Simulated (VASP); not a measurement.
V, 2 atoms in the cell. The structure is cubic, space group Fd-3m (No. 227). The conventional cell has a = 4.252 Å, b = 4.252 Å, c = 4.252 Å, α = 90.00°, β = 90.00°, γ = 90.00°. Within 2.4 Å of V (site symmetry -43m) lie 4 V at 1.84 Å. This isn't the form of V at room conditions, which is bcc.

```yaml
Program: VASP 6.6.1
Task: single point
Functional: PBEsol
Potentials_or_basis: VASP PAW PBE potentials, release 64 (V_sv)
Cutoff: 500 eV
k_mesh: 14 × 14 × 14
Occupations: fermi-dirac, width 0.08 eV
Spin: no spin polarisation
Dipole_correction: no
Further_INCAR_settings: ALGO = Normal; EDIFF = 1e-06; NBANDS = 20
```

Potentials or basis: VASP PAW PBE potentials, release 64 (V_sv).

Launch:

```bash
$ cat potpaw_PBE.64/V_sv/POTCAR > POTCAR
$ mpirun -np 1 vasp_std > vasp.out
```

Hardware: 1 thread of Intel Xeon 8481C, with other jobs on the host.

**Question.** How long does it take, and how much memory?

**Answer.** Run time: 19 s on 1 thread of Intel Xeon 8481C, with other jobs on the host, peak memory 0.16 GiB. Counts: scf iterations 11, k points 104.
